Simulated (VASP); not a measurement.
Runs of VASP 6.6.1 on LaO3 (ReO3 type). The structure is that of space group Pm-3m (No. 221), or close to it. The cells are those of the table. 

| cell | gap on the mesh (eV) | pressure (GPa) |
| --- | --- | --- |
| a = 4.491 Å, 4 atoms | none | (a) |
| a = 4.550 Å, 4 atoms | none | -0.8 |
| a = 4.431 Å, 4 atoms | none | 1.3 |
| a = 4.461 Å, 4 atoms | none | 0.8 |
| a = 4.400 Å, 4 atoms | none | (b) |

Alike in all rows: task single point; level PBE; potentials or basis VASP PAW PBE potentials, release 64 (La, O); no spin polarisation; k mesh 12 × 12 × 12; cutoff (eV) 520; smearing fermi-dirac 0.0612256 eV.

Task: Estimate the missing entries.

Result: (a) 0.3; (b) 1.9.

Caveats: spin-orbit coupling is left out, which moves the levels of the heavy elements; an odd number of electrons without spin polarisation forces a metal; a magnetic or distorted state may lie lower.

A k mesh can miss the band edges, and the runs leave out spin-orbit coupling on La.

A gap of «none» marks levels without a gap at the run's occupations.

Run times: 5 timed runs behind this (PBE single point; inputs of 4 atoms) took 73 to 83 s of wall time each (median 76 s), on one MPI rank of Intel Xeon 6975P-C (Granite Rapids). Launch command: `mpirun -np 1 vasp_std > vasp.out`. The hosts were shared with other jobs, which can slow a run.
